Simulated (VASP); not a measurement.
# MgO2 (R-3m) in VASP: notebook, part 2 of 2

VASP 6.6.1. Earlier steps stand in the parts before.

### 5 Single point, PBEsol (strain +0.000 along x and y, -0.025 along z)

File INCAR:

```
SYSTEM = MgO2
PREC = Accurate
ENCUT = 840
EDIFF = 1E-6
ISMEAR = 0
SIGMA = 0.05
LREAL = .FALSE.
LASPH = .TRUE.
NELM = 120
ALGO = Normal
ISIF = 2
LWAVE = .FALSE.
LCHARG = .TRUE.
GGA = PS
LELF = .TRUE.
LVHAR = .TRUE.
NBANDS = 18
GGA_COMPAT = .FALSE.
```

File KPOINTS:

```
regular mesh
0
G
  12 12 12
  0 0 0
```

File POSCAR:

```
MgO2
1.0
    1.6047610160      0.9265092046      3.4066294030
   -1.6047610160      0.9265092046      3.4066294030
    0.0000000000     -1.8530184092      3.4066294030
Mg O
1 2
Direct
    0.0000000000      0.0000000000      0.0000000000
    0.4287860000      0.4287860000      0.4287860000
    0.5712140000      0.5712140000      0.5712140000
```

Potentials or basis: VASP PAW PBE potentials, release 64 (Mg_sv, O).

Command:

```console
> cat potpaw_PBE.64/Mg_sv/POTCAR potpaw_PBE.64/O/POTCAR > POTCAR
> mpirun -np 1 vasp_std > vasp.out
```

OUTCAR:

```text
SYSTEM = MgO2
   PREC = Accurate
   ENCUT = 840
   EDIFF = 1E-6
   ISMEAR = 0
   LREAL = .FALSE.
   LASPH = .TRUE.
   NELM = 120
   ISIF = 2
   GGA = PS

 ion  position               nearest neighbor table
   1  0.000  0.000  0.000-   3 2.09   3 2.09   2 2.09   2 2.09   3 2.09   2 2.09
   2  0.429  0.429  0.429-   3 1.46   1 2.09   1 2.09   1 2.09
   3  0.571  0.571  0.571-   2 1.46   1 2.09   1 2.09   1 2.09

  LATTYP: Found a trigonal (rhomboedric) cell.
 ALAT       =     3.8779893133
 COS(alpha) =     0.6575181892

  Lattice vectors:

 A1 = (   1.6047610160,   0.9265092046,   3.4066294030)
 A2 = (  -1.6047610160,   0.9265092046,   3.4066294030)
 A3 = (   0.0000000000,  -1.8530184092,   3.4066294030)

Analysis of symmetry for initial positions (statically):
=====================================================================
 Subroutine PRICEL returns:
 Original cell was already a primitive cell.

 Routine SETGRP: Setting up the symmetry group for a
 trigonal (rhombohedral) supercell.

 Subroutine GETGRP returns: Found 12 space group operations
 (whereof 12 operations were pure point group operations)
 out of a pool of 12 trial point group operations.

The static configuration has the point symmetry D_3d.

Analysis of symmetry for dynamics (positions and initial velocities):
=====================================================================
 Subroutine PRICEL returns:
 Original cell was already a primitive cell.

 Routine SETGRP: Setting up the symmetry group for a
 trigonal (rhombohedral) supercell.

 Subroutine GETGRP returns: Found 12 space group operations
 (whereof 12 operations were pure point group operations)
 out of a pool of 12 trial point group operations.

The dynamic configuration has the point symmetry D_3d.

 Subroutine INISYM returns: Found 12 space group operations
 (whereof 12 operations are pure point group operations),
 and found     1 'primitive' translations

----------------------------------------------------------------------------------------

                                     Primitive cell

  volume of cell :      30.3904

  direct lattice vectors                    reciprocal lattice vectors
     1.604761016  0.926509205  3.406629403     0.311572873  0.179886682  0.097848428
    -1.604761016  0.926509205  3.406629403    -0.311572873  0.179886682  0.097848428
     0.000000000 -1.853018409  3.406629403     0.000000000 -0.359773364  0.097848428

  length of vectors
     3.877989313  3.877989313  3.877989313     0.372842042  0.372842042  0.372842042

  position of ions in fractional coordinates (direct lattice)
     0.000000000  0.000000000  0.000000000
     0.428786000  0.428786000  0.428786000
     0.571214000  0.571214000  0.571214000

  ion indices of the primitive-cell ions
   primitive index   ion index
                 1           1
                 2           2
                 3           3

----------------------------------------------------------------------------------------

 KPOINTS: regular mesh

Automatic generation of k-mesh.
 Grid dimensions read from file:
 generate k-points for:   12   12   12

 Generating k-lattice:

  Cartesian coordinates                     Fractional coordinates (reciprocal lattice)
     0.025964406  0.014990557  0.008154036     0.083333333  0.000000000  0.000000000
    -0.025964406  0.014990557  0.008154036     0.000000000  0.083333333  0.000000000
     0.000000000 -0.029981114  0.008154036     0.000000000  0.000000000  0.083333333

  Length of vectors
     0.031070170  0.031070170  0.031070170

  Shift w.r.t. Gamma in fractional coordinates (k-lattice)
     0.000000000  0.000000000  0.000000000

 Subroutine IBZKPT returns following result:
 ===========================================

 Found    189 irreducible k-points:

 Following reciprocal coordinates:
            Coordinates               Weight
  0.000000  0.000000  0.000000      1.000000
  0.083333  0.000000  0.000000      6.000000
  0.166667  0.000000  0.000000      6.000000
  0.250000  0.000000 -0.000000      6.000000
  0.333333  0.000000  0.000000      6.000000
  0.416667  0.000000 -0.000000      6.000000
[... 16 lines left out ...]
  0.500000  0.166667  0.000000     12.000000
 -0.416667  0.166667  0.000000     12.000000
 [... further k-points ...]
   k-points           NKPTS =    189   k-points in BZ     NKDIM =    189   number of bands    NBANDS=     18
   number of dos      NEDOS =    301   number of ions     NIONS =      3
   total plane-waves  NPLWV =  64000
   dimension x,y,z NGX =    40 NGY =   40 NGZ =   40
   dimension x,y,z NGXF=    80 NGYF=   80 NGZF=   80
   ions per type =               1   2
   NGX,Y,Z   is equivalent  to a cutoff of  17.15, 17.15, 17.15 a.u.
   NGXF,Y,Z  is equivalent  to a cutoff of  34.30, 34.30, 34.30 a.u.
 SYSTEM =  MgO2
   PREC   = accura    normal or accurate (medium, high low for compatibility)
   ISTART =      0    job   : 0-new  1-cont  2-samecut
   ICHARG =      2    charge: 1-file 2-atom 10-const
   ISPIN  =      1    spin polarized calculation?
   LNONCOLLINEAR =      F non collinear calculations
   LSORBIT =      F    spin-orbit coupling
   LASPH  =      T    aspherical Exc in radial PAW
   ENCUT  =  840.0 eV  61.74 Ry    7.86 a.u.   9.16  9.16  9.16*2*pi/ulx,y,z
   NELM   =    120;   NELMIN=  2; NELMDL= -5     # of ELM steps
   EDIFF  = 0.1E-05   stopping-criterion for ELM
   LREAL  =      F    real-space projection
   EDIFFG = 0.1E-04   stopping-criterion for IOM
   NSW    =      0    number of steps for IOM
   IBRION =     -1    ionic relax: 0-MD 1-quasi-New 2-CG
   NFREE  =      0    steps in history (QN), initial steepest desc. (CG)
   ISIF   =      2    stress and relaxation
   ISYM   =      2    0-nonsym 1-usesym 2-fastsym
   POTIM  = 0.5000    time-step for ionic-motion
   TEBEG  =    0.0;   TEEND  =   0.0 temperature during run
   PSTRESS=    0.0 pullay stress
   NELECT =      22.0000    total number of electrons
   NUPDOWN=      -1.0000    fix difference up-down
   EMIN   =  10.00;   EMAX   =-10.00  energy-range for DOS
   EFERMI =   0.00;   METHOD = LEGACY
   ISMEAR =     0;   SIGMA  =   0.05  broadening in eV -4-tet -1-fermi 0-gaus
   EFERMI_NEDOS =   21; number of points for ismear=-14 and -15
   IALGO  =     38    algorithm
   IMIX   =      4    mixing-type and parameters
     AMIX     =   0.40;   BMIX     =  1.00
     AMIX_MAG =   1.60;   BMIX_MAG =  1.00
  volume/ion in A,a.u.               =      10.13        68.36
  Fermi-wavevector in a.u.,A,eV,Ry     =   1.469954  2.777810 29.398976  2.160764
  Thomas-Fermi vector in A             =   2.585269
   LORBIT       =      0    0 simple, 1 ext, 2 COOP (PROOUT), +10 PAW based schemes
   GGA     = PS    functional components
   LHFCALC =     F    Hartree Fock is set to
   AEXX    =    0.0000 exact exchange contribution
   IVDW    =     0    specifies the selected vdW correction
   LEPSILON=     F    determine dielectric tensor
   LRPA    =     F    only Hartree local field effects (RPA)
 non-spin polarized calculation
 Gauss-broadening in eV      SIGMA  =   0.05
  energy-cutoff  :      840.00
  volume of cell :       30.39
 maximum number of plane-waves:      1705
 NGX is ok and might be reduce to    40

 number of electron      22.0000000 magnetization

 Free energy of the ion-electron system (eV)
  ---------------------------------------------------
  ext. energy  EPLUGINS =         0.00000000
  ---------------------------------------------------
  free energy    TOTEN  =       -17.17972236 eV

  energy without entropy =      -17.17972236  energy(sigma->0) =      -17.17972236

 E-fermi :   3.1830     XC(G=0): -10.7292

 val. band max:        2.7916799064   @ k =   0.5000   0.5000   0.5000
 cond. band min:       5.5308554423   @ k =   0.5000   0.5000   0.5000
 fundamental gap:      2.7391755359
 Fermi energy:         3.1829685721

 k-point     1 :       0.0000    0.0000    0.0000
  band No.  band energies     occupation
      1     -70.3643      2.00000
      2     -37.3434      2.00000
      3     -37.2991      2.00000
      4     -37.2991      2.00000
      5     -19.0395      2.00000
      6     -11.5628      2.00000
[... 10 lines left out ...]
     17      17.2136      0.00000
     18      19.2149      0.00000
[... 466 lines left out ...]
      2     -37.3394      2.00000
      3     -37.3312      2.00000
      4     -37.3120      2.00000
      5     -18.4972      2.00000
      6     -11.9998      2.00000
[... 10 lines left out ...]
     17      17.5863      0.00000
     18      19.7179      0.00000

 [... further k-points ...]

------------------------ aborting loop because EDIFF is reached ----------------------------------------

  FORCE on cell =-STRESS in cart. coord.  units (eV):
  Direction    XX          YY          ZZ          XY          YZ          ZX
  --------------------------------------------------------------------------------------
  -------------------------------------------------------------------------------------
  Total       -0.6153437     -0.6153437      1.4215813      0.0000000      0.0000000      0.0000000
  in kB      -32.4408400    -32.4408400     74.9455825      0.0000000      0.0000000      0.0000000
  external PRESSURE =       3.3546342 kB  Pullay stress =       0.0000000 kB

 VOLUME and BASIS-vectors are now :
 -----------------------------------------------------------------------------
  energy-cutoff  :      840.00
  volume of cell :       30.39
      direct lattice vectors                 reciprocal lattice vectors
     1.604761016  0.926509205  3.406629403     0.311572873  0.179886682  0.097848428
    -1.604761016  0.926509205  3.406629403    -0.311572873  0.179886682  0.097848428
     0.000000000 -1.853018409  3.406629403     0.000000000 -0.359773364  0.097848428

 POSITION                                       TOTAL-FORCE (eV/Angst)
 -----------------------------------------------------------------------------------
      0.00000      0.00000      0.00000         0.000000     -0.000000      0.000000
      0.00000      0.00000      4.38214         0.000000      0.000000     -0.582368
      0.00000      0.00000      5.83774         0.000000     -0.000000      0.582368
 -----------------------------------------------------------------------------------
    total drift:                                0.000000     -0.000000      0.000000

  FREE ENERGIE OF THE ION-ELECTRON SYSTEM (eV)
  ---------------------------------------------------
  free  energy   TOTEN  =       -17.1797223569 eV

  energy  without entropy=      -17.1797223569  energy(sigma->0) =      -17.17972236
```

It took 2.4 min on 1 thread of AMD EPYC 9R45 (Zen 5), shared host; peak memory 0.33 GiB.

What came out:

| Item | Value |
| --- | --- |
| Free energy | -17.1797 eV |
| Pressure | 0.3 GPa |
| Largest force | 0.582 eV/Å |
| Band gap on the k mesh | 2.74 eV |

Forces on the atoms (eV/Å):
```
Mg   0.000  0.000  0.000
O    0.000  0.000 -0.582
O    0.000  0.000  0.582
```

Stress tensor (GPa, compression positive):
```
-3.24  0.00  0.00
 0.00 -3.24  0.00
 0.00  0.00  7.49
```

Levels at points of the mesh, in eV from the valence-band top:
| k point | band 7 | band 8 | band 9 | band 10 | band 11 | band 12 | band 13 | band 14 | band 15 | band 16 |
| --- | --- | --- | --- | --- | --- | --- | --- | --- | --- | --- |
| (0.00, 0.00, 0.00) | -8.03 | -3.68 | -3.68 | -0.89 | -0.89 | 4.31 | 5.19 | 12.38 | 14.23 | 14.42 |
| (0.50, 0.00, 0.00) | -6.97 | -6.42 | -4.01 | -1.35 | -1.07 | 4.56 | 8.35 | 10.00 | 12.50 | 14.20 |
| (0.50, 0.50, 0.00) | -6.30 | -5.71 | -4.73 | -2.19 | -0.11 | 3.94 | 7.40 | 10.72 | 12.51 | 12.96 |
| (0.50, 0.50, 0.50) | -5.12 | -4.24 | -4.24 | 0.00 | 0.00 | 2.74 | 4.55 | 9.59 | 13.81 | 13.81 |

Caveat: the cell differs from its parent crystal (strain +0.000 along x and y, -0.025 along z); the stress differs along the axes, from -3 to 7 GPa; the PAW data sets were made with another functional, which shifts forces and pressure a little.

### 6 Summary

| cell | gap on the mesh (eV) | pressure (GPa) | largest force (eV/Å) |
| --- | --- | --- | --- |
| a = 3.779 Å, angles 48.9°, 3 atoms | 3.26 | 13.0 | 1.19 |
| a = 3.824 Å, angles 50.9°, 3 atoms | 2.92 | 0.8 | 1.92 |
| a = 4.054 Å, angles 47.9°, 3 atoms | 1.79 | -12.2 | 0.51 |
| a = 3.878 Å, angles 48.9°, 3 atoms | 2.74 | 0.3 | 0.58 |

Alike in all rows: task single point; level PBEsol; potentials or basis VASP PAW PBE potentials, release 64 (Mg_sv, O); no spin polarisation; k mesh 12 × 12 × 12; cutoff (eV) 840; smearing gaussian 0.05 eV.

Caveats: the PAW data sets were made with another functional, which shifts forces and pressure a little; the stress differs along the axes, from 6 to 27 GPa (at least some runs); the stress differs along the axes, from -9 to 21 GPa (at least some runs); the stress differs along the axes, from -17 to -10 GPa (at least some runs); the stress differs along the axes, from -3 to 7 GPa (at least some runs).

Total energies depend on the potentials used, so only differences within one code and one set of settings carry meaning.
